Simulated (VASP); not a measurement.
Sn:

```xyz
2
Lattice="0.0000 3.2333 3.2333 3.2333 0.0000 3.2333 3.2333 3.2333 0.0000" Properties=species:S:1:pos:R:3 pbc="T T T"
Sn    4.8500    4.8500    4.8500
Sn    3.2333    3.2333    3.2333
```

This isn't the form of Sn at room conditions, which is tetragonal (white tin).

```yaml
Program: VASP 6.6.1
Task: relaxation of cell and atoms
Functional: r2SCAN
Potentials_or_basis: VASP PAW PBE potentials, release 64 (Sn_d)
Cutoff: 600 eV
k_mesh: 7 × 7 × 7
Occupations: fermi-dirac, width 0.05 eV
Spin: no spin polarisation
```

At the start: pressure 2.2 GPa; volume 33.80 Å³/atom.

**Question.** Where does the relaxation end?

**Answer.** Over 3 steps the energy falls by 10.7 meV/atom and the volume is 35.40 Å³/atom (+4.7 %); space group Fd-3m (No. 227, to 0.1 Å) before and after.

Step by step:
```
step  energy change (eV)  largest force (eV/Å)  pressure (GPa)  volume (Å³)
   1              0.0000                0.0000            2.25        67.61
   2             -0.0171                0.0000           -0.88        72.35
   3             -0.0214                0.0000            0.00        70.81
```

Final structure:
```
Sn
1.0
     0.00000    3.28359    3.28359
     3.28359    0.00000    3.28359
     3.28359    3.28359    0.00000
Sn
2
Cartesian
  4.9254 4.9254 4.9254
  3.2836 3.2836 3.2836
```

Caveat: the PAW data sets were made with another functional, which shifts forces and pressure a little.

Run time: the r2SCAN cell relaxation behind this (2 atoms in its input) took 3.8 min (wall time) on one MPI rank of Intel Xeon Platinum 8488C (Sapphire Rapids). Launch command: `mpirun -np 1 vasp_std > vasp.out`. The host was shared with other jobs.
